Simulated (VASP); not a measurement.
Wanted: the native input for a VASP 6.6.1 run.

- Task: single point
- Functional: PBE
- Potentials or basis: VASP PAW PBE potentials, release 64 (Ga_d, Cu, Se)
- Cutoff: 600 eV
- k mesh: 10 × 10 × 10
- Occupations: gaussian, width 0.1 eV
- Spin: no spin polarisation
- Dipole correction: no
- Further INCAR settings: ALGO = Normal; EDIFF = 1e-06; NBANDS = 46

The structure of GaCuSe2 lies in POSCAR:

```
GaCuSe2
1.0
   -2.8361552067      2.8361552067      5.6300606969
    2.8361552067     -2.8361552067      5.6300606969
    2.8361552067      2.8361552067     -5.6300606969
Ga Cu Se
2 2 4
Direct
    0.5000000000      0.5000000000      0.0000000000
    0.2500000000      0.7500000000      0.5000000000
    0.0000000000      0.0000000000      0.0000000000
    0.7500000000      0.2500000000      0.5000000000
    0.3750000000      0.3687771516      0.4937771516
    0.6312228484      0.1250000000      1.0062228484
    0.8750000000      0.8812228484      0.5062228484
    0.1187771516      0.6250000000     -0.0062228484
```

One way to write it, as run:

INCAR

```
SYSTEM = GaCuSe2
PREC = Accurate ; ENCUT = 600
EDIFF = 1E-6 ; ISMEAR = 0
SIGMA = 0.1 ; LREAL = .FALSE.
LASPH = .TRUE. ; NELM = 120
ALGO = Normal ; ISIF = 2
LWAVE = .FALSE. ; LCHARG = .TRUE.
GGA = PE ; LELF = .TRUE.
LVHAR = .TRUE. ; NBANDS = 46
GGA_COMPAT = .FALSE.
```

KPOINTS

```
Automatic mesh
0
G
  10 10 10
  0 0 0
```

Potentials or basis: VASP PAW PBE potentials, release 64 (Ga_d, Cu, Se).

Launch:

```console
$ cat potpaw_PBE.64/Ga_d/POTCAR potpaw_PBE.64/Cu/POTCAR potpaw_PBE.64/Se/POTCAR > POTCAR
$ mpirun -np 1 vasp_std > vasp.out
```

Results of the run:

```yaml
Pressure: 0.2 GPa
Largest_force: 0.013 eV/Å
Band_gap_on_the_k_mesh: 0.01 eV
```

Caveat: the smearing spreads over this small gap; semilocal functionals underestimate gaps, and a narrow one can read as zero.

It took 65 min on 1 thread of Intel Xeon 8259CL, on a shared host, peak memory 1.1 GiB.
